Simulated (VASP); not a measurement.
# HfO2 (v.b) (Fm-3m) in VASP: single point with PBE

Aim: the single point of HfO2 (v.b) with PBE.

All numbers are computed with VASP 6.6.1; they aren't measurements. Logs are shortened: lines on timing, memory, paths and dates and some standing lists are left out, and cuts for length are marked.

## 1. The cell of the first run

Symmetry: Fm-3m, No. 225, cubic system. Conventional cell: a = 5.097 Å, b = 5.097 Å, c = 5.097 Å, α = 90.00°, β = 90.00°, γ = 90.00°. Hf (site symmetry m-3m) has 8 O at 2.21 Å within 2.9 Å. Within 2.9 Å of O (site symmetry -43m) lie 4 Hf at 2.21 Å and 6 O at 2.55 Å.

## 2. Single point, PBE

INCAR

```
SYSTEM = HfO2
ALGO     = Normal         ! electronic algorithm
EDIFF    = 1E-6           ! SCF threshold, eV
ENCUT    = 600            ! plane-wave cutoff, eV
GGA      = PE             ! functional
GGA_COMPAT= .FALSE.      
ISIF     = 2              ! what is computed and relaxed
ISMEAR   = 0              ! smearing method
LASPH    = .TRUE.         ! aspherical terms in the spheres
LCHARG   = .TRUE.         ! write CHGCAR
LELF     = .TRUE.         ! ELF
LREAL    = .FALSE.        ! projectors in reciprocal space
LVHAR    = .TRUE.       
LWAVE    = .FALSE.        ! write WAVECAR
NBANDS   = 18             ! bands
NELM     = 120            ! most SCF steps
PREC     = Accurate       ! precision mode
SIGMA    = 0.1            ! smearing width, eV
```

KPOINTS

```
k-points
0
G
  8 8 8
  0 0 0
```

POSCAR

```
HfO2
1.0
    0.0000000000      2.5482641124      2.5482641124
    2.5482641124      0.0000000000      2.5482641124
    2.5482641124      2.5482641124      0.0000000000
Hf O
1 2
Direct
    0.0000000000      0.0000000000      0.0000000000
    0.2500000000      0.2500000000      0.2500000000
    0.7500000000      0.7500000000      0.7500000000
```

Potentials or basis: VASP PAW PBE potentials, release 64 (Hf_pv, O).

Launch:

```console
cat potpaw_PBE.64/Hf_pv/POTCAR potpaw_PBE.64/O/POTCAR > POTCAR
mpirun -np 1 vasp_std > vasp.out
```

OUTCAR:

```text
SYSTEM = HfO2
   EDIFF = 1E-6
   ENCUT = 600
   GGA = PE
   ISIF = 2
   ISMEAR = 0
   LASPH = .TRUE.
   LREAL = .FALSE.
   NELM = 120
   PREC = Accurate

 ion  position               nearest neighbor table
   1  0.000  0.000  0.000-   3 2.21   3 2.21   3 2.21   2 2.21   3 2.21   2 2.21   2 2.21   2 2.21

   2  0.250  0.250  0.250-   1 2.21   1 2.21   1 2.21   1 2.21
   3  0.750  0.750  0.750-   1 2.21   1 2.21   1 2.21   1 2.21

  LATTYP: Found a face centered cubic cell.
 ALAT       =     5.0965282248

  Lattice vectors:

 A1 = (   0.0000000000,   2.5482641124,   2.5482641124)
 A2 = (   2.5482641124,   0.0000000000,   2.5482641124)
 A3 = (   2.5482641124,   2.5482641124,   0.0000000000)

Analysis of symmetry for initial positions (statically):
=====================================================================
 Subroutine PRICEL returns:
 Original cell was already a primitive cell.

 Routine SETGRP: Setting up the symmetry group for a
 face centered cubic supercell.

 Subroutine GETGRP returns: Found 48 space group operations
 (whereof 48 operations were pure point group operations)
 out of a pool of 48 trial point group operations.

The static configuration has the point symmetry O_h .

Analysis of symmetry for dynamics (positions and initial velocities):
=====================================================================
 Subroutine PRICEL returns:
 Original cell was already a primitive cell.

 Routine SETGRP: Setting up the symmetry group for a
 face centered cubic supercell.

 Subroutine GETGRP returns: Found 48 space group operations
 (whereof 48 operations were pure point group operations)
 out of a pool of 48 trial point group operations.

The dynamic configuration has the point symmetry O_h .

 Subroutine INISYM returns: Found 48 space group operations
 (whereof 48 operations are pure point group operations),
 and found     1 'primitive' translations

----------------------------------------------------------------------------------------

                                     Primitive cell

  volume of cell :      33.0951

  direct lattice vectors                    reciprocal lattice vectors
     0.000000000  2.548264112  2.548264112    -0.196212001  0.196212001  0.196212001
     2.548264112  0.000000000  2.548264112     0.196212001 -0.196212001  0.196212001
     2.548264112  2.548264112  0.000000000     0.196212001  0.196212001 -0.196212001

  length of vectors
     3.603789668  3.603789668  3.603789668     0.339849154  0.339849154  0.339849154

  position of ions in fractional coordinates (direct lattice)
     0.000000000  0.000000000  0.000000000
     0.250000000  0.250000000  0.250000000
     0.750000000  0.750000000  0.750000000

  ion indices of the primitive-cell ions
   primitive index   ion index
                 1           1
                 2           2
                 3           3

----------------------------------------------------------------------------------------

 KPOINTS: k-points

Automatic generation of k-mesh.
 Grid dimensions read from file:
 generate k-points for:    8    8    8

 Generating k-lattice:

  Cartesian coordinates                     Fractional coordinates (reciprocal lattice)
    -0.024526500  0.024526500  0.024526500     0.125000000  0.000000000  0.000000000
     0.024526500 -0.024526500  0.024526500     0.000000000  0.125000000  0.000000000
     0.024526500  0.024526500 -0.024526500     0.000000000  0.000000000  0.125000000

  Length of vectors
     0.042481144  0.042481144  0.042481144

  Shift w.r.t. Gamma in fractional coordinates (k-lattice)
     0.000000000  0.000000000  0.000000000

 Subroutine IBZKPT returns following result:
 ===========================================

 Found     29 irreducible k-points:

 Following reciprocal coordinates:
            Coordinates               Weight
  0.000000  0.000000  0.000000      1.000000
  0.125000  0.000000  0.000000      8.000000
  0.250000  0.000000  0.000000      8.000000
  0.375000  0.000000  0.000000      8.000000
  0.500000  0.000000  0.000000      4.000000
  0.125000  0.125000  0.000000      6.000000
[... 16 lines left out ...]
  0.500000  0.250000  0.125000     48.000000
 -0.375000  0.250000  0.125000     24.000000
 [... further k-points ...]
   k-points           NKPTS =     29   k-points in BZ     NKDIM =     29   number of bands    NBANDS=     18
   number of dos      NEDOS =    301   number of ions     NIONS =      3
   total plane-waves  NPLWV =  27000
   dimension x,y,z NGX =    30 NGY =   30 NGZ =   30
   dimension x,y,z NGXF=    60 NGYF=   60 NGZF=   60
   ions per type =               1   2
   NGX,Y,Z   is equivalent  to a cutoff of  13.84, 13.84, 13.84 a.u.
   NGXF,Y,Z  is equivalent  to a cutoff of  27.68, 27.68, 27.68 a.u.
 SYSTEM =  HfO2
   PREC   = accura    normal or accurate (medium, high low for compatibility)
   ISTART =      0    job   : 0-new  1-cont  2-samecut
   ICHARG =      2    charge: 1-file 2-atom 10-const
   ISPIN  =      1    spin polarized calculation?
   LNONCOLLINEAR =      F non collinear calculations
   LSORBIT =      F    spin-orbit coupling
   LASPH  =      T    aspherical Exc in radial PAW
   ENCUT  =  600.0 eV  44.10 Ry    6.64 a.u.   7.20  7.20  7.20*2*pi/ulx,y,z
   NELM   =    120;   NELMIN=  2; NELMDL= -5     # of ELM steps
   EDIFF  = 0.1E-05   stopping-criterion for ELM
   LREAL  =      F    real-space projection
   EDIFFG = 0.1E-04   stopping-criterion for IOM
   NSW    =      0    number of steps for IOM
   IBRION =     -1    ionic relax: 0-MD 1-quasi-New 2-CG
   NFREE  =      0    steps in history (QN), initial steepest desc. (CG)
   ISIF   =      2    stress and relaxation
   ISYM   =      2    0-nonsym 1-usesym 2-fastsym
   POTIM  = 0.5000    time-step for ionic-motion
   TEBEG  =    0.0;   TEEND  =   0.0 temperature during run
   PSTRESS=    0.0 pullay stress
   NELECT =      22.0000    total number of electrons
   NUPDOWN=      -1.0000    fix difference up-down
   EMIN   =  10.00;   EMAX   =-10.00  energy-range for DOS
   EFERMI =   0.00;   METHOD = LEGACY
   ISMEAR =     0;   SIGMA  =   0.10  broadening in eV -4-tet -1-fermi 0-gaus
   EFERMI_NEDOS =   21; number of points for ismear=-14 and -15
   IALGO  =     38    algorithm
   IMIX   =      4    mixing-type and parameters
     AMIX     =   0.40;   BMIX     =  1.00
     AMIX_MAG =   1.60;   BMIX_MAG =  1.00
  volume/ion in A,a.u.               =      11.03        74.45
  Fermi-wavevector in a.u.,A,eV,Ry     =   1.428767  2.699977 27.774579  2.041374
  Thomas-Fermi vector in A             =   2.548793
   LORBIT       =      0    0 simple, 1 ext, 2 COOP (PROOUT), +10 PAW based schemes
   GGA     = PE    functional components
   LHFCALC =     F    Hartree Fock is set to
   AEXX    =    0.0000 exact exchange contribution
   IVDW    =     0    specifies the selected vdW correction
   LEPSILON=     F    determine dielectric tensor
   LRPA    =     F    only Hartree local field effects (RPA)
 non-spin polarized calculation
 Gauss-broadening in eV      SIGMA  =   0.10
  energy-cutoff  :      600.00
  volume of cell :       33.10
 maximum number of plane-waves:      1124
 NGX is ok and might be reduce to    30
   NGX = 15   NGY = 15   NGZ = 15

 number of electron      21.9999994 magnetization

 Free energy of the ion-electron system (eV)
  ---------------------------------------------------
  ext. energy  EPLUGINS =         0.00000000
  ---------------------------------------------------
  free energy    TOTEN  =       -30.24908426 eV

  energy without entropy =      -30.24908426  energy(sigma->0) =      -30.24908426

 E-fermi :   4.5513     XC(G=0): -11.7548

 val. band max:        4.1437689141   @ k =   0.5000   0.5000   0.0000
 cond. band min:       7.9042493387   @ k =   0.5000   0.5000   0.0000
 fundamental gap:      3.7604804247
 Fermi energy:         4.5512693895

 k-point     1 :       0.0000    0.0000    0.0000
  band No.  band energies     occupation
      1     -25.6150      2.00000
      2     -25.6150      2.00000
      3     -25.6150      2.00000
      4     -14.4902      2.00000
      5     -11.5363      2.00000
      6      -1.1028      2.00000
[... 10 lines left out ...]
     17      14.3693      0.00000
     18      17.5434      0.00000

 k-point     2 :       0.1250    0.0000    0.0000
  band No.  band energies     occupation
      1     -25.6774      2.00000
      2     -25.6218      2.00000
      3     -25.6218      2.00000
      4     -14.2903      2.00000
      5     -11.6993      2.00000
      6      -0.9554      2.00000
[... 10 lines left out ...]
     17      14.1139      0.00000
     18      17.5072      0.00000

 k-point     3 :       0.2500    0.0000    0.0000
  band No.  band energies     occupation
      1     -25.8225      2.00000
      2     -25.6383      2.00000
      3     -25.6383      2.00000
      4     -13.8141      2.00000
      5     -12.0324      2.00000
      6      -0.5898      2.00000
[... 10 lines left out ...]
     17      13.6519      0.00000
     18      16.6505      0.00000

 k-point     4 :       0.3750    0.0000    0.0000
  band No.  band energies     occupation
      1     -25.9606      2.00000
      2     -25.6547      2.00000
      3     -25.6547      2.00000
      4     -13.3969      2.00000
      5     -12.2355      2.00000
      6      -0.2240      2.00000
[... 375 lines left out ...]
      4     -13.4080      2.00000
      5     -12.2792      2.00000
      6      -0.5976      2.00000
[... 10 lines left out ...]
     17      13.8481      0.00000
     18      17.1825      0.00000

 k-point    23 :       0.5000    0.2500    0.1250
  band No.  band energies     occupation
      1     -25.9344      2.00000
      2     -25.7558      2.00000
      3     -25.6779      2.00000
      4     -13.0309      2.00000
      5     -12.4368      2.00000
      6      -0.6015      2.00000
[... 10 lines left out ...]
     17      14.7889      0.00000
     18      17.0103      0.00000

 k-point    24 :      -0.3750    0.2500    0.1250
  band No.  band energies     occupation
      1     -25.9610      2.00000
      2     -25.7762      2.00000
      3     -25.6871      2.00000
      4     -12.9414      2.00000
      5     -12.4197      2.00000
      6      -0.6055      2.00000
[... 10 lines left out ...]
     17      15.0350      0.00000
     18      16.9829      0.00000

 [... further k-points ...]
[... 5 lines left out ...]
  --------------------------------------------------------------------------------------
  -------------------------------------------------------------------------------------
  Total       -0.7676948     -0.7676948     -0.7676948      0.0000000      0.0000000      0.0000000
  in kB      -37.1651474    -37.1651474    -37.1651474      0.0000000      0.0000000      0.0000000
  external PRESSURE =     -37.1651474 kB  Pullay stress =       0.0000000 kB

 VOLUME and BASIS-vectors are now :
 -----------------------------------------------------------------------------
  energy-cutoff  :      600.00
  volume of cell :       33.10
      direct lattice vectors                 reciprocal lattice vectors
     0.000000000  2.548264112  2.548264112    -0.196212001  0.196212001  0.196212001
     2.548264112  0.000000000  2.548264112     0.196212001 -0.196212001  0.196212001
     2.548264112  2.548264112  0.000000000     0.196212001  0.196212001 -0.196212001

 POSITION                                       TOTAL-FORCE (eV/Angst)
 -----------------------------------------------------------------------------------
      0.00000      0.00000      0.00000        -0.000000      0.000000      0.000000
      1.27413      1.27413      1.27413         0.000000      0.000000     -0.000000
      3.82240      3.82240      3.82240        -0.000000     -0.000000      0.000000
 -----------------------------------------------------------------------------------
    total drift:                                0.000000     -0.000000      0.000000

  FREE ENERGIE OF THE ION-ELECTRON SYSTEM (eV)
  ---------------------------------------------------
  free  energy   TOTEN  =       -30.2490842604 eV

  energy  without entropy=      -30.2490842604  energy(sigma->0) =      -30.24908426
```

It took 42 s on 1 thread of Intel Xeon 8259CL, shared host; peak memory 0.18 GiB.

What came out:

- Free energy: -30.2491 eV
- Pressure: -3.7 GPa
- Band gap on the k mesh: 3.76 eV, direct

Caveat: spin-orbit coupling is left out, which moves the levels of the heavy elements.
